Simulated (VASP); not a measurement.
Write the native input for VASP 6.6.1 that does the following.

- Task: relaxation of cell and atoms
- Functional: PBE
- Potentials or basis: VASP PAW PBE potentials, release 64 (Al, Pt)
- Cutoff: 500 eV
- k mesh: 18 × 18 × 18
- Occupations: gaussian, width 0.1 eV
- Spin: no spin polarisation
- Dipole correction: no
- Further INCAR settings: ALGO = Normal; EDIFF = 1e-07; IBRION = 2; EDIFFG = -0.01; NSW = 100; ISIF = 3

The structure of AlPt lies in POSCAR:

```
AlPt
1.0
    0.0000000000      2.5670523497      2.5670523497
    2.5670523497      0.0000000000      2.5670523497
    2.5670523497      2.5670523497      0.0000000000
Al Pt
1 1
Direct
    0.5000000000      0.5000000000      0.5000000000
    0.0000000000      0.0000000000      0.0000000000
```

The cell was generated, and may not be a known phase.

The input as run:

INCAR

```
  PREC = Accurate
  ENCUT = 500
  EDIFF = 1E-7
  ISMEAR = 0
  SIGMA = 0.1
  LREAL = F
  LASPH = T
  NELM = 120
  ALGO = Normal
  ISIF = 3
  LWAVE = F
  LCHARG = F
  GGA = PE
  IBRION = 2
  NSW = 100
  EDIFFG = -0.01
  GGA_COMPAT = F
  NELMIN = 4
```

KPOINTS

```
Automatic mesh
0
Gamma
  18 18 18
```

Potentials or basis: VASP PAW PBE potentials, release 64 (Al, Pt).

Run with:

```sh
$ cat potpaw_PBE.64/Al/POTCAR potpaw_PBE.64/Pt/POTCAR > POTCAR
$ mpirun -np 1 vasp_std > vasp.out
```

Results of the run:

| Item | Value |
| --- | --- |
| Pressure after relaxing | 0.1 GPa |
| Band gap on the k mesh | zero (an odd number of electrons rules out a gap without spin polarisation) |

Caveat: the relaxation stopped at its first step, so nothing moved; spin-orbit coupling is left out, which moves the levels of the heavy elements.

Run time: 91 s on 1 thread of Intel Xeon 8259CL, with other jobs on the host, peak memory 0.22 GiB.
